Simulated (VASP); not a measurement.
A run of VASP 6.6.1 is set up as follows.

Contents of INCAR:

```
SYSTEM = ZrO2
PREC = Accurate
ENCUT = 580
EDIFF = 1E-8
ISMEAR = 0
SIGMA = 0.01
LREAL = .FALSE.
LASPH = .TRUE.
NELM = 120
ALGO = Normal
ISIF = 2
LWAVE = .FALSE.
LCHARG = .FALSE.
METAGGA = R2SCAN
LMIXTAU = .TRUE.
LCALCEPS = .TRUE.
GGA_COMPAT = .FALSE.
KPAR = 4
```

The input KPOINTS:

```
regular mesh
0
G
  6 6 4
  0 0 0
```

POSCAR

```
ZrO2
1.0
    3.6010247221      0.0000000000      0.0000000000
    0.0000000000      3.6010247221      0.0000000000
    0.0000000000      0.0000000000      5.2271472154
Zr O
2 4
Direct
    0.5000000000      0.5000000000      0.5000000000
    0.0000000000      0.0000000000      0.0000000000
    0.0000000000      0.5000000000      0.6969727278
    0.5000000000      0.0000000000      0.8030272722
    0.5000000000      0.0000000000      0.3030272722
    0.0000000000      0.5000000000      0.1969727278
```

Potentials or basis: VASP PAW PBE potentials, release 64 (Zr_sv, O).

Launch:

```sh
$ cat potpaw_PBE.64/Zr_sv/POTCAR potpaw_PBE.64/O/POTCAR > POTCAR
$ mpirun -np 4 vasp_std > vasp.out
```

(1) Predict the electronic dielectric tensor (diagonal).

(2) What does it give for the Born charges (mean of the diagonal)?

(3) Estimate the band gap on the k mesh.

Answers

(1) 5.27, 5.27, 4.69.

(2) Zr +5.43; O -2.72 e.

(3) 4.61 eV (least direct gap 4.70 eV).

Time and hardware: the VASP run behind this (6 atoms in its input) needed 17 min (wall time) on 4 MPI ranks of Intel Xeon Platinum 8259CL (Skylake/Cascade Lake). The host was shared with other jobs.
